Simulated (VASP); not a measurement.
# HoSiI4 (P2/m) in VASP: relaxation of cell and atoms with PBE

Aim: the relaxation of cell and atoms of HoSiI4 with PBE.

Program: VASP 6.6.1. These are calculated values, not measurements. Logs are shortened: lines on timing, memory, paths and dates and some standing lists are left out, and cuts for length are marked.

## 1. The cell of the first run

It takes space group P2/m (No. 10, monoclinic). Conventional cell: a = 7.371 Å, b = 4.261 Å, c = 7.662 Å, α = 90.00°, β = 97.29°, γ = 90.00°. Within 4.0 Å of Ho (site symmetry 2/m) lie 6 I at 3.02 to 3.10 Å. Within 3.9 Å of Si (site symmetry 2/m) lie 6 I at 2.95 to 3.59 Å. Within 4.0 Å of I (site symmetry m) lie 2 Ho at 3.02 Å and 1 Si at 3.59 Å. I (site symmetry m) has 2 Si at 2.95 Å and 1 Ho at 3.10 Å within 3.9 Å.

The cell was generated, and may not be a known phase.

## 2. Relaxation of cell and atoms, PBE

The input, INCAR:

```
SYSTEM = HoSiI4
PREC     = Accurate       ! precision mode
ENCUT    = 500            ! plane-wave cutoff, eV
EDIFF    = 1E-7           ! SCF threshold, eV
ISMEAR   = 0              ! smearing method
SIGMA    = 0.1            ! smearing width, eV
LREAL    = .False.        ! projectors in reciprocal space
LASPH    = .True.         ! aspherical terms in the spheres
NELM     = 200            ! most SCF steps
ALGO     = Normal         ! electronic algorithm
ISIF     = 3              ! what is computed and relaxed
LWAVE    = .False.        ! write WAVECAR
LCHARG   = .False.        ! write CHGCAR
GGA      = PE             ! functional
IBRION   = 2              ! ionic algorithm
NSW      = 100            ! ionic steps
EDIFFG   = -0.01          ! ionic threshold
GGA_COMPAT= .False.      
NELMIN   = 4            
LMAXMIX  = 6              ! l up to which the mixer works
```

The input, KPOINTS:

```
regular mesh
0
Gamma
  4 8 4
  0 0 0
```

The input, POSCAR:

```
HoSiI4
1.0
    7.3708418663      0.0000000000      0.0000000000
    0.0000000000      4.2611843430      0.0000000000
   -0.9722950803      0.0000000000      7.6000372831
Ho Si I
1 1 4
Direct
    0.5000000000      0.5000000000      0.5000000000
    0.0000000000      0.0000000000      0.0000000000
    0.2640346297      0.0000000000      0.6367525576
    0.7445904224      0.5000000000      0.8598093709
    0.2554095776      0.5000000000      0.1401906291
    0.7359653703      0.0000000000      0.3632474424
```

Potentials or basis: VASP PAW PBE potentials, release 64 (Ho_3, Si, I), 4f in core.

Run with:

```console
cat potpaw_PBE.64/Ho_3/POTCAR potpaw_PBE.64/Si/POTCAR potpaw_PBE.64/I/POTCAR > POTCAR
mpirun -np 1 vasp_std > vasp.out
```

OUTCAR:

```text
SYSTEM = HoSiI4
   PREC = Accurate
   ENCUT = 500
   EDIFF = 1E-7
   ISMEAR = 0
   LREAL = .False.
   LASPH = .True.
   NELM = 200
   ISIF = 3
   GGA = PE
   IBRION = 2
   NSW = 100
   EDIFFG = -0.01
   NELMIN = 4

 ion  position               nearest neighbor table
   1  0.500  0.500  0.500-   3 3.02   6 3.02   3 3.02   6 3.02   5 3.10   4 3.10
   2  0.000  0.000  0.000-   4 2.95   5 2.95   4 2.95   5 2.95
   3  0.264  0.000  0.637-   1 3.02   1 3.02
   4  0.745  0.500  0.860-   2 2.95   2 2.95   1 3.10
   5  0.255  0.500  0.140-   2 2.95   2 2.95   1 3.10
   6  0.736  0.000  0.363-   1 3.02   1 3.02

  LATTYP: Found a simple monoclinic cell.
 ALAT       =     7.3708418663
 B/A-ratio  =     0.5781136565
 C/A-ratio  =     1.0394985111
 COS(beta)  =    -0.1268986853

  Lattice vectors:

 A1 = (   7.3708418663,   0.0000000000,   0.0000000000)
 A2 = (   0.0000000000,   4.2611843430,   0.0000000000)
 A3 = (  -0.9722950803,   0.0000000000,   7.6000372831)

Analysis of symmetry for initial positions (statically):
=====================================================================
 Subroutine PRICEL returns:
 Original cell was already a primitive cell.

 Routine SETGRP: Setting up the symmetry group for a
 simple monoclinic supercell.

 Subroutine GETGRP returns: Found  4 space group operations
 (whereof  4 operations were pure point group operations)
 out of a pool of  4 trial point group operations.

The static configuration has the point symmetry C_2h.

Analysis of symmetry for dynamics (positions and initial velocities):
=====================================================================
 Subroutine PRICEL returns:
 Original cell was already a primitive cell.

 Routine SETGRP: Setting up the symmetry group for a
 simple monoclinic supercell.

 Subroutine GETGRP returns: Found  4 space group operations
 (whereof  4 operations were pure point group operations)
 out of a pool of  4 trial point group operations.

The dynamic configuration has the point symmetry C_2h.

 Subroutine INISYM returns: Found  4 space group operations
 (whereof  4 operations are pure point group operations),
 and found     1 'primitive' translations

----------------------------------------------------------------------------------------

                                     Primitive cell

  volume of cell :     238.7059

  direct lattice vectors                    reciprocal lattice vectors
     7.370841866  0.000000000  0.000000000     0.135669713  0.000000000  0.017356625
     0.000000000  4.261184343  0.000000000     0.000000000  0.234676540  0.000000000
    -0.972295080  0.000000000  7.600037283     0.000000000  0.000000000  0.131578302

  length of vectors
     7.370841866  4.261184343  7.661979146     0.136775449  0.234676540  0.131578302

  position of ions in fractional coordinates (direct lattice)
     0.500000000  0.500000000  0.500000000
     0.000000000  0.000000000  0.000000000
     0.264034630  0.000000000  0.636752558
     0.744590422  0.500000000  0.859809371
     0.255409578  0.500000000  0.140190629
     0.735965370  0.000000000  0.363247442

  ion indices of the primitive-cell ions
   primitive index   ion index
                 1           1
                 2           2
                 3           3
                 4           4
                 5           5
                 6           6

----------------------------------------------------------------------------------------

 KPOINTS: regular mesh

Automatic generation of k-mesh.
 Grid dimensions read from file:
 generate k-points for:    4    8    4

 Generating k-lattice:

  Cartesian coordinates                     Fractional coordinates (reciprocal lattice)
     0.033917428  0.000000000  0.004339156     0.250000000  0.000000000  0.000000000
     0.000000000  0.029334568  0.000000000     0.000000000  0.125000000  0.000000000
     0.000000000  0.000000000  0.032894575     0.000000000  0.000000000  0.250000000

  Length of vectors
     0.034193862  0.029334568  0.032894575

  Shift w.r.t. Gamma in fractional coordinates (k-lattice)
     0.000000000  0.000000000  0.000000000

 Subroutine IBZKPT returns following result:
 ===========================================

 Found     50 irreducible k-points:

 Following reciprocal coordinates:
            Coordinates               Weight
  0.000000  0.000000  0.000000      1.000000
  0.250000  0.000000 -0.000000      2.000000
  0.500000  0.000000 -0.000000      1.000000
  0.000000  0.125000  0.000000      2.000000
  0.250000  0.125000 -0.000000      4.000000
  0.500000  0.125000 -0.000000      2.000000
[... 16 lines left out ...]
 -0.250000  0.125000  0.250000      4.000000
  0.000000  0.250000  0.250000      4.000000
 [... further k-points ...]
   k-points           NKPTS =     50   k-points in BZ     NKDIM =     50   number of bands    NBANDS=     24
   number of dos      NEDOS =    301   number of ions     NIONS =      6
   total plane-waves  NPLWV =  96768
   dimension x,y,z NGX =    54 NGY =   32 NGZ =   56
   dimension x,y,z NGXF=   108 NGYF=   64 NGZF=  112
   ions per type =               1   1   4
   NGX,Y,Z   is equivalent  to a cutoff of  12.18, 12.48, 12.15 a.u.
   NGXF,Y,Z  is equivalent  to a cutoff of  24.36, 24.97, 24.30 a.u.
 SYSTEM =  HoSiI4
   PREC   = accura    normal or accurate (medium, high low for compatibility)
   ISTART =      0    job   : 0-new  1-cont  2-samecut
   ICHARG =      2    charge: 1-file 2-atom 10-const
   ISPIN  =      1    spin polarized calculation?
   LNONCOLLINEAR =      F non collinear calculations
   LSORBIT =      F    spin-orbit coupling
   LASPH  =      T    aspherical Exc in radial PAW
   ENCUT  =  500.0 eV  36.75 Ry    6.06 a.u.  13.44  7.77 13.97*2*pi/ulx,y,z
   NELM   =    200;   NELMIN=  4; NELMDL= -5     # of ELM steps
   EDIFF  = 0.1E-06   stopping-criterion for ELM
   LREAL  =      F    real-space projection
   EDIFFG = -.1E-01   stopping-criterion for IOM
   NSW    =    100    number of steps for IOM
   IBRION =      2    ionic relax: 0-MD 1-quasi-New 2-CG
   NFREE  =      1    steps in history (QN), initial steepest desc. (CG)
   ISIF   =      3    stress and relaxation
   ISYM   =      2    0-nonsym 1-usesym 2-fastsym
   POTIM  = 0.5000    time-step for ionic-motion
   TEBEG  =    0.0;   TEEND  =   0.0 temperature during run
   PSTRESS=    0.0 pullay stress
   NELECT =      41.0000    total number of electrons
   NUPDOWN=      -1.0000    fix difference up-down
   EMIN   =  10.00;   EMAX   =-10.00  energy-range for DOS
   EFERMI =   0.00;   METHOD = LEGACY
   ISMEAR =     0;   SIGMA  =   0.10  broadening in eV -4-tet -1-fermi 0-gaus
   EFERMI_NEDOS =   21; number of points for ismear=-14 and -15
   IALGO  =     38    algorithm
   IMIX   =      4    mixing-type and parameters
     AMIX     =   0.40;   BMIX     =  1.00
     AMIX_MAG =   1.60;   BMIX_MAG =  1.00
  volume/ion in A,a.u.               =      39.78       268.48
  Fermi-wavevector in a.u.,A,eV,Ry     =   0.910015  1.719678 11.267348  0.828127
  Thomas-Fermi vector in A             =   2.034127
   LORBIT       =      0    0 simple, 1 ext, 2 COOP (PROOUT), +10 PAW based schemes
   GGA     = PE    functional components
   LHFCALC =     F    Hartree Fock is set to
   AEXX    =    0.0000 exact exchange contribution
   IVDW    =     0    specifies the selected vdW correction
   LEPSILON=     F    determine dielectric tensor
   LRPA    =     F    only Hartree local field effects (RPA)
 conjugate gradient relaxation of ions
 non-spin polarized calculation
 Gauss-broadening in eV      SIGMA  =   0.10
  energy-cutoff  :      500.00
  volume of cell :      238.71
 maximum number of plane-waves:      6089
 NGX is ok and might be reduce to    54
   NGX = 27   NGY = 15   NGZ = 27

--------------------------------------- Ionic step        1  -------------------------------------------

 number of electron      41.0000002 magnetization

 Free energy of the ion-electron system (eV)
  ---------------------------------------------------
  ext. energy  EPLUGINS =         0.00000000
  ---------------------------------------------------
  free energy    TOTEN  =       -19.64668670 eV

  energy without entropy =      -19.61711365  energy(sigma->0) =      -19.63190017

------------------------ aborting loop because EDIFF is reached ----------------------------------------

  FORCE on cell =-STRESS in cart. coord.  units (eV):
  Direction    XX          YY          ZZ          XY          YZ          ZX
  --------------------------------------------------------------------------------------
  -------------------------------------------------------------------------------------
  Total        0.2087258     -0.0486039      0.0122430      0.0000000      0.0000000     -0.4391736
  in kB        1.4009534     -0.3262258      0.0821744      0.0000000      0.0000000     -2.9477026
  external PRESSURE =       0.3856340 kB  Pullay stress =       0.0000000 kB
[... 101 lines left out ...]
  FREE ENERGIE OF THE ION-ELECTRON SYSTEM (eV)
  ---------------------------------------------------
  free  energy   TOTEN  =       -19.6510899060 eV

  energy  without entropy=      -19.6211094428  energy(sigma->0) =      -19.63609967

[... ionic steps 4 to 46 ...]

--------------------------------------- Ionic step       47  -------------------------------------------

 number of electron      41.0000006 magnetization

------------------------ aborting loop because EDIFF is reached ----------------------------------------

  FORCE on cell =-STRESS in cart. coord.  units (eV):
  Direction    XX          YY          ZZ          XY          YZ          ZX
  --------------------------------------------------------------------------------------
  -------------------------------------------------------------------------------------
  Total        0.1123889      0.1481990      0.0583407      0.0000000      0.0000000     -0.0503447
  in kB        0.6739986      0.8887529      0.3498702      0.0000000      0.0000000     -0.3019184
  external PRESSURE =       0.6375406 kB  Pullay stress =       0.0000000 kB
[... 65 lines left out ...]
  energy  without entropy=      -19.6747109624  energy(sigma->0) =      -19.69164235

--------------------------------------- Ionic step       49  -------------------------------------------

 number of electron      41.0000006 magnetization

 Free energy of the ion-electron system (eV)
  ---------------------------------------------------
  ext. energy  EPLUGINS =         0.00000000
  ---------------------------------------------------
  free energy    TOTEN  =       -19.70866526 eV

  energy without entropy =      -19.67483586  energy(sigma->0) =      -19.69175056

 E-fermi :   3.1644     XC(G=0):  -7.4484

 val. band max:        3.1573189175   @ k =   0.2500   0.0000   0.2500
 cond. band min:       3.1652931958   @ k =   0.0000   0.1250   0.5000
 fundamental gap:      0.0079742782
 Fermi energy:         3.1644103587

 k-point     1 :       0.0000    0.0000    0.0000
  band No.  band energies     occupation
      1     -22.8154      2.00000
      2     -22.7993      2.00000
      3     -22.7737      2.00000
      4     -11.0490      2.00000
      5     -10.6171      2.00000
      6     -10.5775      2.00000
[... 637 lines left out ...]
     23       4.2365      0.00000
     24       4.4459      0.00000

 [... further k-points ...]

------------------------ aborting loop because EDIFF is reached ----------------------------------------

  FORCE on cell =-STRESS in cart. coord.  units (eV):
  Direction    XX          YY          ZZ          XY          YZ          ZX
  --------------------------------------------------------------------------------------
  -------------------------------------------------------------------------------------
  Total       -0.0051310     -0.0179403      0.0573589      0.0000000      0.0000000     -0.0144630
  in kB       -0.0307180     -0.1074046      0.3433952      0.0000000      0.0000000     -0.0865865
  external PRESSURE =       0.0684242 kB  Pullay stress =       0.0000000 kB
[... 21 lines left out ...]
  FREE ENERGIE OF THE ION-ELECTRON SYSTEM (eV)
  ---------------------------------------------------
  free  energy   TOTEN  =       -19.7086652562 eV

  energy  without entropy=      -19.6748358553  energy(sigma->0) =      -19.69175056

 reached required accuracy - stopping structural energy minimisation
```

Run time: 1.8 h. Hardware: 1 thread of Intel Xeon Platinum 8488C (Sapphire Rapids), shared host; peak memory 0.51 GiB.

Results:

```yaml
Free_energy: -19.7087 eV
Relaxed_volume: 44.60 Å³/atom
Relaxed_cell: a = 8.608 Å, b = 4.300 Å, c = 7.984 Å, α = 90.00°, β = 115.10°, γ = 90.00°
Space_group_after_relaxing_to_0.1_Å: P2/m (No. 10)
Energy_gained_by_relaxing: 10.3 meV/atom
Ionic_steps: 49
Pressure_after_relaxing: 0.0 GPa
Largest_force_after_relaxing: 0.009 eV/Å
Band_gap_on_the_k_mesh: zero (an odd number of electrons rules out a gap without spin polarisation)
```

Forces in eV/Å, atoms in the order of the input:
```
Ho   0.000  0.000  0.000
Si   0.000  0.000  0.000
I    0.001  0.000 -0.007
I    0.009  0.000  0.001
I   -0.009  0.000 -0.001
I   -0.001  0.000  0.007
```

Step by step:
```csv
step,energy change (eV),largest force (eV/Å),pressure (GPa),volume (Å³)
1,0.0000,0.0365,0.04,238.71
3,-0.0044,0.0998,0.00,239.49
5,-0.0079,0.0398,0.20,240.31
7,-0.0108,0.0662,0.00,243.66
9,-0.0111,0.0784,-0.09,245.37
11,-0.0160,0.0697,-0.02,248.13
13,-0.0172,0.1198,0.04,250.23
15,-0.0249,0.0446,-0.07,257.72
17,-0.0257,0.0434,-0.07,260.42
19,-0.0287,0.0445,0.15,260.99
21,-0.0305,0.0405,-0.01,264.02
23,-0.0312,0.0299,-0.01,264.58
25,-0.0316,0.0334,0.01,264.65
27,-0.0332,0.0693,0.15,264.61
29,-0.0335,0.0686,0.14,264.81
31,-0.0348,0.0655,0.09,265.72
33,-0.0372,0.0638,-0.10,269.29
35,-0.0411,0.0668,-0.10,270.59
37,-0.0420,0.0840,-0.12,271.45
39,-0.0490,0.1002,0.18,268.28
41,-0.0514,0.1366,-0.18,270.49
43,-0.0552,0.0959,-0.05,269.59
45,-0.0599,0.0551,-0.09,269.13
47,-0.0618,0.0235,0.06,267.16
49,-0.0620,0.0088,0.01,267.62
```

Final structure:
```
Ho Si I
1.0
     8.52974    0.00000   -1.16174
     0.00000    4.29990    0.00000
    -2.38052    0.00000    7.62087
Ho Si I
1 1 4
Direct
  0.50000 0.50000 0.50000
  0.00000 0.00000 0.00000
  0.29003 0.00000 0.57526
  0.74195 0.50000 0.91274
  0.25805 0.50000 0.08726
  0.70997 0.00000 0.42474
```

Caveat: a cell axis changed by over 15 % at a fixed basis, so the end point is rough; spin-orbit coupling is left out, which moves the levels of the heavy elements; the 4f electrons are frozen in the core, so they carry no moment and show no levels; an odd number of electrons without spin polarisation forces a metal; a magnetic or distorted state may lie lower; the run has no spin polarisation.
